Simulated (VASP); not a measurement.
# AlRu (Pm-3m) in VASP: single point with PBE+D3(BJ)

Aim: the single point of AlRu with PBE+D3(BJ).

Everything below comes from runs of VASP 6.6.1. Logs are shortened: lines on timing, memory, paths and dates and some standing lists are left out, and cuts for length are marked.

**1. The cell of the first run**

Symmetry: Pm-3m, No. 221, cubic system. Conventional cell: a = 2.973 Å, b = 2.973 Å, c = 2.973 Å, α = 90.00°, β = 90.00°, γ = 90.00°. Ru (site symmetry m-3m) has 8 Al at 2.57 Å and 6 Ru at 2.97 Å within 3.4 Å. Within 3.4 Å of Al (site symmetry m-3m) lie 8 Ru at 2.57 Å and 6 Al at 2.97 Å.

**2. Single point, PBE+D3(BJ)**

Contents of INCAR:

```
SYSTEM = AlRu
PREC = Accurate ; ENCUT = 500
EDIFF = 1E-6 ; ISMEAR = 0
SIGMA = 0.1 ; LREAL = .False.
LASPH = .True. ; NELM = 120
ALGO = Normal ; ISIF = 2
LWAVE = .False. ; LCHARG = .False.
GGA = PE ; IVDW = 12
NBANDS = 16 ; GGA_COMPAT = .False.
```

Contents of KPOINTS:

```
Automatic mesh
0
Gamma
  14 14 14
  0 0 0
```

Contents of POSCAR:

```
AlRu
1.0
    2.9732536547      0.0000000000      0.0000000000
    0.0000000000      2.9732536547      0.0000000000
    0.0000000000      0.0000000000      2.9732536547
Ru Al
1 1
Direct
    0.0000000000      0.0000000000      0.0000000000
    0.5000000000      0.5000000000      0.5000000000
```

Potentials or basis: VASP PAW PBE potentials, release 64 (Ru_pv, Al).

Run with:

```console
$ cat potpaw_PBE.64/Ru_pv/POTCAR potpaw_PBE.64/Al/POTCAR > POTCAR
$ mpirun -np 1 vasp_std > vasp.out
```

OUTCAR:

```text
SYSTEM = AlRu
   PREC = Accurate
   ENCUT = 500
   EDIFF = 1E-6
   ISMEAR = 0
   LREAL = .False.
   LASPH = .True.
   NELM = 120
   ISIF = 2
   GGA = PE
   IVDW = 12
 IVDW          = 12

 ion  position               nearest neighbor table
   1  0.000  0.000  0.000-   2 2.57   2 2.57   2 2.57   2 2.57   2 2.57   2 2.57   2 2.57   2 2.57

   2  0.500  0.500  0.500-   1 2.57   1 2.57   1 2.57   1 2.57   1 2.57   1 2.57   1 2.57   1 2.57

  LATTYP: Found a simple cubic cell.
 ALAT       =     2.9732536547

  Lattice vectors:

 A1 = (   2.9732536547,   0.0000000000,   0.0000000000)
 A2 = (   0.0000000000,   2.9732536547,   0.0000000000)
 A3 = (   0.0000000000,   0.0000000000,   2.9732536547)

Analysis of symmetry for initial positions (statically):
=====================================================================
 Subroutine PRICEL returns:
 Original cell was already a primitive cell.

 Routine SETGRP: Setting up the symmetry group for a
 simple cubic supercell.

 Subroutine GETGRP returns: Found 48 space group operations
 (whereof 48 operations were pure point group operations)
 out of a pool of 48 trial point group operations.

The static configuration has the point symmetry O_h .

Analysis of symmetry for dynamics (positions and initial velocities):
=====================================================================
 Subroutine PRICEL returns:
 Original cell was already a primitive cell.

 Routine SETGRP: Setting up the symmetry group for a
 simple cubic supercell.

 Subroutine GETGRP returns: Found 48 space group operations
 (whereof 48 operations were pure point group operations)
 out of a pool of 48 trial point group operations.

The dynamic configuration has the point symmetry O_h .

 Subroutine INISYM returns: Found 48 space group operations
 (whereof 48 operations are pure point group operations),
 and found     1 'primitive' translations

----------------------------------------------------------------------------------------

                                     Primitive cell

  volume of cell :      26.2843

  direct lattice vectors                    reciprocal lattice vectors
     2.973253655  0.000000000  0.000000000     0.336331883  0.000000000  0.000000000
     0.000000000  2.973253655  0.000000000     0.000000000  0.336331883  0.000000000
     0.000000000  0.000000000  2.973253655     0.000000000  0.000000000  0.336331883

  length of vectors
     2.973253655  2.973253655  2.973253655     0.336331883  0.336331883  0.336331883

  position of ions in fractional coordinates (direct lattice)
     0.000000000  0.000000000  0.000000000
     0.500000000  0.500000000  0.500000000

  ion indices of the primitive-cell ions
   primitive index   ion index
                 1           1
                 2           2

----------------------------------------------------------------------------------------

 KPOINTS: Automatic mesh

Automatic generation of k-mesh.
 Grid dimensions read from file:
 generate k-points for:   14   14   14

 Generating k-lattice:

  Cartesian coordinates                     Fractional coordinates (reciprocal lattice)
     0.024023706  0.000000000  0.000000000     0.071428571  0.000000000  0.000000000
     0.000000000  0.024023706  0.000000000     0.000000000  0.071428571  0.000000000
     0.000000000  0.000000000  0.024023706     0.000000000  0.000000000  0.071428571

  Length of vectors
     0.024023706  0.024023706  0.024023706

  Shift w.r.t. Gamma in fractional coordinates (k-lattice)
     0.000000000  0.000000000  0.000000000

 Subroutine IBZKPT returns following result:
 ===========================================

 Found    120 irreducible k-points:

 Following reciprocal coordinates:
            Coordinates               Weight
  0.000000  0.000000  0.000000      1.000000
  0.071429  0.000000  0.000000      6.000000
  0.142857  0.000000  0.000000      6.000000
  0.214286  0.000000  0.000000      6.000000
  0.285714  0.000000  0.000000      6.000000
  0.357143  0.000000  0.000000      6.000000
[... 16 lines left out ...]
  0.285714  0.214286  0.000000     24.000000
  0.357143  0.214286  0.000000     24.000000
 [... further k-points ...]
   k-points           NKPTS =    120   k-points in BZ     NKDIM =    120   number of bands    NBANDS=     16
   number of dos      NEDOS =    301   number of ions     NIONS =      2
   total plane-waves  NPLWV =  13824
   dimension x,y,z NGX =    24 NGY =   24 NGZ =   24
   dimension x,y,z NGXF=    48 NGYF=   48 NGZF=   48
   ions per type =               1   1
   NGX,Y,Z   is equivalent  to a cutoff of  13.42, 13.42, 13.42 a.u.
   NGXF,Y,Z  is equivalent  to a cutoff of  26.84, 26.84, 26.84 a.u.
 SYSTEM =  AlRu
   PREC   = accura    normal or accurate (medium, high low for compatibility)
   ISTART =      0    job   : 0-new  1-cont  2-samecut
   ICHARG =      2    charge: 1-file 2-atom 10-const
   ISPIN  =      1    spin polarized calculation?
   LNONCOLLINEAR =      F non collinear calculations
   LSORBIT =      F    spin-orbit coupling
   LASPH  =      T    aspherical Exc in radial PAW
   ENCUT  =  500.0 eV  36.75 Ry    6.06 a.u.   5.42  5.42  5.42*2*pi/ulx,y,z
   NELM   =    120;   NELMIN=  2; NELMDL= -5     # of ELM steps
   EDIFF  = 0.1E-05   stopping-criterion for ELM
   LREAL  =      F    real-space projection
   EDIFFG = 0.1E-04   stopping-criterion for IOM
   NSW    =      0    number of steps for IOM
   IBRION =     -1    ionic relax: 0-MD 1-quasi-New 2-CG
   NFREE  =      0    steps in history (QN), initial steepest desc. (CG)
   ISIF   =      2    stress and relaxation
   ISYM   =      2    0-nonsym 1-usesym 2-fastsym
   POTIM  = 0.5000    time-step for ionic-motion
   TEBEG  =    0.0;   TEEND  =   0.0 temperature during run
   PSTRESS=    0.0 pullay stress
   NELECT =      17.0000    total number of electrons
   NUPDOWN=      -1.0000    fix difference up-down
   EMIN   =  10.00;   EMAX   =-10.00  energy-range for DOS
   EFERMI =   0.00;   METHOD = LEGACY
   ISMEAR =     0;   SIGMA  =   0.10  broadening in eV -4-tet -1-fermi 0-gaus
   EFERMI_NEDOS =   21; number of points for ismear=-14 and -15
   IALGO  =     38    algorithm
   IMIX   =      4    mixing-type and parameters
     AMIX     =   0.40;   BMIX     =  1.00
     AMIX_MAG =   1.60;   BMIX_MAG =  1.00
  volume/ion in A,a.u.               =      13.14        88.69
  Fermi-wavevector in a.u.,A,eV,Ry     =   1.415769  2.675416 27.271557  2.004403
  Thomas-Fermi vector in A             =   2.537173
   LORBIT       =      0    0 simple, 1 ext, 2 COOP (PROOUT), +10 PAW based schemes
   GGA     = PE    functional components
   LHFCALC =     F    Hartree Fock is set to
   AEXX    =    0.0000 exact exchange contribution
   IVDW    =    12    specifies the selected vdW correction
   LEPSILON=     F    determine dielectric tensor
   LRPA    =     F    only Hartree local field effects (RPA)
 non-spin polarized calculation
 Gauss-broadening in eV      SIGMA  =   0.10
  energy-cutoff  :      500.00
  volume of cell :       26.28
 maximum number of plane-waves:       691
 NGX is ok and might be reduce to    24

 number of electron      16.9999996 magnetization

 Free energy of the ion-electron system (eV)
  ---------------------------------------------------
  ext. energy  EPLUGINS =         0.00000000
  ---------------------------------------------------
  free energy    TOTEN  =       -14.24105245 eV

  energy without entropy =      -14.23162360  energy(sigma->0) =      -14.23633802

 E-fermi :  10.9773     XC(G=0): -12.6610

 val. band max:       10.9691992026   @ k =   0.5000   0.2857   0.1429
 cond. band min:      10.9792881862   @ k =   0.1429   0.0714   0.0714
 fundamental gap:      0.0100889835
 Fermi energy:        10.9772530480

 k-point     1 :       0.0000    0.0000    0.0000
  band No.  band energies     occupation
      1     -30.7904      2.00000
      2     -30.7904      2.00000
      3     -30.7904      2.00000
      4       1.1962      2.00000
      5       7.3143      2.00000
      6       7.3143      2.00000
[... 8 lines left out ...]
     15      23.1024      0.00000
     16      26.4435      0.00000

 k-point     2 :       0.0714    0.0000    0.0000
  band No.  band energies     occupation
      1     -30.8017      2.00000
      2     -30.7895      2.00000
      3     -30.7895      2.00000
      4       1.2960      2.00000
      5       7.3497      2.00000
      6       7.3506      2.00000
[... 8 lines left out ...]
     15      23.1027      0.00000
     16      26.7508      0.00000

 k-point     3 :       0.1429    0.0000    0.0000
  band No.  band energies     occupation
      1     -30.8331      2.00000
      2     -30.7868      2.00000
      3     -30.7868      2.00000
      4       1.5906      2.00000
      5       7.4313      2.00000
      6       7.4515      2.00000
[... 8 lines left out ...]
     15      23.1774      0.00000
     16      27.7170      0.00000

 k-point     4 :       0.2143    0.0000    0.0000
  band No.  band energies     occupation
      1     -30.8783      2.00000
      2     -30.7830      2.00000
      3     -30.7830      2.00000
      4       2.0661      2.00000
      5       7.4677      2.00000
      6       7.6053      2.00000
[... 8 lines left out ...]
     15      23.7393      0.00000
     16      28.3017      0.00000
[... 324 lines left out ...]
 k-point    22 :       0.2143    0.2143    0.0000
  band No.  band energies     occupation
      1     -30.8720      2.00000
      2     -30.8669      2.00000
      3     -30.7755      2.00000
      4       2.8606      2.00000
      5       7.6028      2.00000
      6       7.9713      2.00000
[... 8 lines left out ...]
     15      25.7039      0.00000
     16      25.9751      0.00000

 k-point    23 :       0.2857    0.2143    0.0000
  band No.  band energies     occupation
      1     -30.9186      2.00000
      2     -30.8642      2.00000
      3     -30.7712      2.00000
      4       3.4243      2.00000
      5       7.4179      2.00000
      6       8.1767      2.00000
[... 8 lines left out ...]
     15      24.8522      0.00000
     16      26.4526      0.00000

 k-point    24 :       0.3571    0.2143    0.0000
  band No.  band energies     occupation
      1     -30.9624      2.00000
      2     -30.8597      2.00000
      3     -30.7673      2.00000
      4       4.0819      2.00000
      5       6.9801      2.00000
      6       8.3721      2.00000
[... 8 lines left out ...]
     15      23.7176      0.00000
     16      25.4954      0.00000

 [... further k-points ...]

------------------------ aborting loop because EDIFF is reached ----------------------------------------

 Edisp (eV)   -1.04992

 E8    (eV) :    -0.4755

  FORCE on cell =-STRESS in cart. coord.  units (eV):
  Direction    XX          YY          ZZ          XY          YZ          ZX
  --------------------------------------------------------------------------------------
  -------------------------------------------------------------------------------------
  Total       0.00651     0.00651     0.00651     0.00000     0.00000    -0.00000
  in kB       0.39691     0.39691     0.39691     0.00000     0.00000    -0.00000
  external pressure =        0.40 kB  Pullay stress =        0.00 kB

 VOLUME and BASIS-vectors are now :
 -----------------------------------------------------------------------------
  energy-cutoff  :      500.00
  volume of cell :       26.28
      direct lattice vectors                 reciprocal lattice vectors
     2.973253655  0.000000000  0.000000000     0.336331883  0.000000000  0.000000000
     0.000000000  2.973253655  0.000000000     0.000000000  0.336331883  0.000000000
     0.000000000  0.000000000  2.973253655     0.000000000  0.000000000  0.336331883

 POSITION                                       TOTAL-FORCE (eV/Angst)
 -----------------------------------------------------------------------------------
      0.00000      0.00000      0.00000         0.000000      0.000000      0.000000
      1.48663      1.48663      1.48663         0.000000      0.000000      0.000000
 -----------------------------------------------------------------------------------
    total drift:                                0.000000      0.000000      0.000000

  FREE ENERGIE OF THE ION-ELECTRON SYSTEM (eV)
  ---------------------------------------------------
  free  energy   TOTEN  =       -15.2909707390 eV

  energy  without entropy=      -15.2815418861  energy(sigma->0) =      -15.28625631
```

Run time: 28 s. Hardware: 1 thread of Intel Xeon 8481C, shared host; peak memory 0.18 GiB.

What came out:

| Property | Result |
| --- | --- |
| Free energy | -15.2910 eV |
| Pressure | 0.0 GPa |
| Band gap on the k mesh | zero (an odd number of electrons rules out a gap without spin polarisation) |
| Dispersion energy per atom | -0.525 eV |

Levels at points of the mesh, in eV from the Fermi level:
```
           k point  band 6  band 7  band 8  band 9  band 10  band 11  band 12  band 13
(0.00, 0.00, 0.00)   -3.66    0.19    0.19    0.19     6.17     6.17     6.17    11.09
(0.50, 0.00, 0.00)   -2.84   -1.64   -1.64    0.45     2.37     7.44    11.13    11.13
(0.50, 0.50, 0.00)   -1.38   -1.38   -1.20   -1.20     1.59     5.44     6.43    10.74
(0.50, 0.50, 0.50)   -4.73    1.68    1.68    2.69     4.18     4.18     4.18     8.71
```
